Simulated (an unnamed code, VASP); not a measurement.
## Be: VASP beside the unnamed code

```xyz
8
Lattice="1.0936 -1.8388 0.0437 -3.2583 -1.8259 0.0529 0.0177 0.2050 -8.4413" Properties=species:S:1:pos:R:3 pbc="T T T"
Be   -1.9972   -2.3244   -7.5646
Be    0.0812   -2.4553   -7.5852
Be   -1.1108   -2.8642   -3.2153
Be   -0.0938   -0.9926   -3.3026
Be   -2.0655   -2.3716   -5.0216
Be    0.0214   -2.3683   -5.1366
Be   -1.0931   -2.9426   -0.7999
Be   -0.1430   -1.1973   -0.6656
```

Change from the starting cell: O type (P6_3/mmc, No. 194); cell x2, atoms moved at random (sigma 0.1 Å) and cell strained at random (1.5 %), then relaxed without symmetry.

Alike in both runs: task relaxation of cell and atoms; functional PBE; k mesh 10 × 6 × 4; occupations gaussian, width 0.1 eV; no spin polarisation.

|  | VASP | unnamed code |
| --- | --- | --- |
| version | VASP 6.6.1 | unnamed code |
| potentials or method | VASP PAW PBE potentials, release 64 (Be) | scalar-relativistic, plane waves, PAW |
| plane-wave cutoff (eV) | 600 | 420 |
| valence electrons in the cell | 16 | 16 |

|  | VASP | unnamed code | unnamed code less VASP |
| --- | --- | --- | --- |
| gap on the k mesh at the Fermi level, each at its own relaxed structure (eV) | none | none | - |
| relaxed volume (Å³/atom) | 7.91 | 7.90 | -0.008 |
| relaxed length of the cell vector where the two differ most in proportion (Å) | 7.530 | 7.527 | -0.0031 |

A gap of «none» marks a metal or a gap that the smearing closes.
